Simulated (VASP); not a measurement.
Runs of VASP 6.6.1 on C. The structure is that of space group P6/mmm (No. 191), or close to it. The cells are those of the table. 

```tsv
task	cell	k mesh	cutoff (eV)	gap on the mesh (eV)	pressure (GPa)
relaxation of cell and atoms	relaxed to 40 GPa from a = 2.348, b = 2.348, c = 2.804 Å, angles 90.0, 90.0, 120.0°, 2 atoms	24 × 24 × 16	600	none	39.9
single point	a = 2.389, b = 2.389, c = 2.620 Å, angles 90.0, 90.0, 120.0°, 2 atoms	24 × 24 × 16	520	none	41.1
single point	a = 2.435, b = 2.435, c = 3.222 Å, angles 90.0, 90.0, 120.0°, 2 atoms	24 × 24 × 12	520	none	(a)
relaxation of cell and atoms	relaxed to 20 GPa from a = 2.362, b = 2.362, c = 2.992 Å, angles 90.0, 90.0, 120.0°, 2 atoms	24 × 24 × 14	600	none	20.0
relaxation of cell and atoms	relaxed to 5 GPa from a = 2.376, b = 2.376, c = 3.301 Å, angles 90.0, 90.0, 120.0°, 2 atoms	24 × 24 × 12	600	none	5.0
single point	a = 2.440, b = 2.440, c = 3.391 Å, angles 90.0, 90.0, 120.0°, 2 atoms	18 × 18 × 6	520	none	2.8
single point	a = 2.426, b = 2.426, c = 3.073 Å, angles 90.0, 90.0, 120.0°, 2 atoms	24 × 24 × 14	520	none	(b)
single point	a = 2.411, b = 2.411, c = 2.880 Å, angles 90.0, 90.0, 120.0°, 2 atoms	24 × 24 × 14	520	none	21.0
relaxation of cell and atoms	relaxed to 2 GPa from a = 2.429, b = 2.429, c = 8.471 Å, angles 90.0, 90.0, 120.0°, 2 atoms	18 × 18 × 6	600	none	-
```

Alike in all rows: level LDA; potentials or basis VASP PAW LDA potentials, release 64 (C); no spin polarisation; smearing gaussian 0.1 eV.

Problem. Fill in the values left out.

Solution. (a) 5.8; (b) 10.9.

Caveats: the cell is relaxed towards a set pressure, so the run minimises the enthalpy, not the energy (at least some runs); the cell stands under pressure (at least some runs); there is no dipole correction, which matters where the two faces differ (at least some runs); the relaxation moved the vacuum too, so the length across it says nothing of the material (at least some runs).

A gap of «none» marks levels without a gap at the run's occupations.

Wall times with 2 atoms in the input: LDA single point (5 runs), 40 to 86 s each; LDA cell relaxation (4 runs), 6.6 to 15 min each. They ran on one MPI rank of Intel Xeon 8259CL. Launch command: `mpirun -np 1 vasp_std > vasp.out`. This isn't a like-for-like benchmark. The hosts were shared, so the times are rough.
